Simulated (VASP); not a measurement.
Here is a VASP 6.6.1 calculation.

Contents of INCAR:

```
PREC = Accurate
ENCUT = 520
EDIFF = 1E-6
ISMEAR = 0
SIGMA = 0.03
LREAL = False
LASPH = True
NELM = 100
ALGO = Normal
ISIF = 2
LWAVE = False
LCHARG = False
NBANDS = 29
```

The input KPOINTS:

```
regular mesh
0
Gamma
  10 10 10
```

POSCAR

```
Al2Ru
1.0
    0.0000000000      3.8145328578      4.1936036841
    2.4603293159      0.0000000000      4.1936036841
    2.4603293159      3.8145328578      0.0000000000
Al Ru
4 2
Direct
    0.0788992938      0.4211007062      0.0788992938
    0.4211007062      0.0788992938      0.4211007062
    0.1711007062      0.8288992938      0.1711007062
    0.8288992938      0.1711007062      0.8288992938
    0.7500000000      0.7500000000      0.7500000000
    0.5000000000      0.5000000000      0.5000000000
```

Potentials or basis: VASP PAW LDA potentials, release 64 (Al, Ru_pv).

Command:

```bash
$ cat potpaw_LDA.64/Al/POTCAR potpaw_LDA.64/Ru_pv/POTCAR > POTCAR
$ mpirun -np 1 vasp_std > vasp.out
```

Q: Predict the largest force.

A: 0.324 eV/Å.

Q: Estimate the pressure.

A: 5.5 GPa.

Q: What does it give for the band gap on the k mesh?

A: 0.44 eV (least direct gap 1.20 eV).

Stress tensor (GPa, compression positive):
```
-12.02   0.00   0.00
  0.00  14.69   0.00
  0.00   0.00  13.86
```

Caveat: the stress differs along the axes, from -12 to 15 GPa. A k mesh can miss the band edges.

Timing: the LDA single point behind this (6 atoms in its input) needed 2.9 min on one MPI rank of AMD EPYC 9R45 (Zen 5). The host was shared, so the time is rough.
